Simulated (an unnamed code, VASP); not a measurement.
One calculation of GaP, two programs

The input INCAR:

```
SYSTEM = GaP
  PREC = Accurate
  ENCUT = 520
  EDIFF = 1E-6
  ISMEAR = -1
  SIGMA = 0.02
  LREAL = .FALSE.
  LASPH = .TRUE.
  NELM = 100
  ALGO = Normal
  ISIF = 2
  LWAVE = .FALSE.
  LCHARG = .FALSE.
  GGA = PE
  NBANDS = 16
```

KPOINTS

```
Automatic mesh
0
G
  8 8 8
  0 0 0
```

File POSCAR:

```
GaP
1.0
   -0.0255635228      2.7270897574      2.7270897574
    2.7270897574     -0.0255635228      2.7270897574
    2.7270897574      2.7270897574     -0.0255635228
Ga P
1 1
Direct
   -0.0006006557     -0.0006006557     -0.0006006557
    0.2506006557      0.2506006557      0.2506006557
```

Input for the unnamed code:

```yaml
crystal:
  lattice:
    - [-0.0255635228, 2.7270897574, 2.7270897574]
    - [2.7270897574, -0.0255635228, 2.7270897574]
    - [2.7270897574, 2.7270897574, -0.0255635228]
  atoms:
    - { symbol: Ga, position: [-0.0006006557, -0.0006006557, -0.0006006557] }
    - { symbol: P, position: [0.2506006557, 0.2506006557, 0.2506006557] }
kpoints:
  mp_grid: { grid: [8, 8, 8] }
  band_path:
    path:
      - [0.0, 0.0, 0.0]
      - [-0.5, -0.5, 0.0]
      - [-0.375, -0.375, 0.25]
      - [-0.375, 0.0, 0.375]
      - [0.0, 0.0, 0.5]
      - [-0.5, -0.25, 0.25]
      - [0.5, 0.5, 0.5]
    npoints: 1
hamiltonian:
  xc: pbe
scf:
  occupations: { method: fermi_dirac, width: 0.02 }
  n_extra_bands: 4
output:
  forces: true
  stress: true
  eigenvalues: true
```

Change from the starting cell: epitaxial_111 strain +1.0%.

Alike in both runs: task single point; functional PBE; k mesh 8 × 8 × 8; occupations fermi-dirac, width 0.02 eV; no spin polarisation.

|  | VASP | unnamed code |
| --- | --- | --- |
| version | VASP 6.6.1 | unnamed code |
| potentials or method | VASP PAW PBE potentials, release 64 (Ga_d, P) | plane waves, PAW |
| plane-wave cutoff (eV) | 520 | 420 |
| valence electrons in the cell | 18 | 18 |

VASP gave:

* gap on the k mesh at the Fermi level (eV): 1.42
* pressure (GPa): 1.1
* traceless stress, the component that is largest in VASP (GPa): 0.62
* rms of the force components (eV/Å): 0.005

What did the unnamed code give for the same quantities?

gap on the k mesh at the Fermi level (eV): 1.42; pressure (GPa): 1.2; traceless stress, the component that is largest in VASP (GPa): 0.63; rms of the force components (eV/Å): 0.006.

Atom by atom the forces differ by 0.001 eV/Å (rms over components).

Cost of the runs:

- unnamed code: 1.6 s of wall time on 2 threads of an AMD EPYC 7R13 (Zen 3), started by `dft run input.yaml --threads 2 --pin off --max-ram 29491MiB --backend cpu --events-out ev --progress --plain --runs-dir out`.

Each time is that of a single run on a shared host, so it is rough. A time includes anything else that the run computed. The unnamed code was a development build.
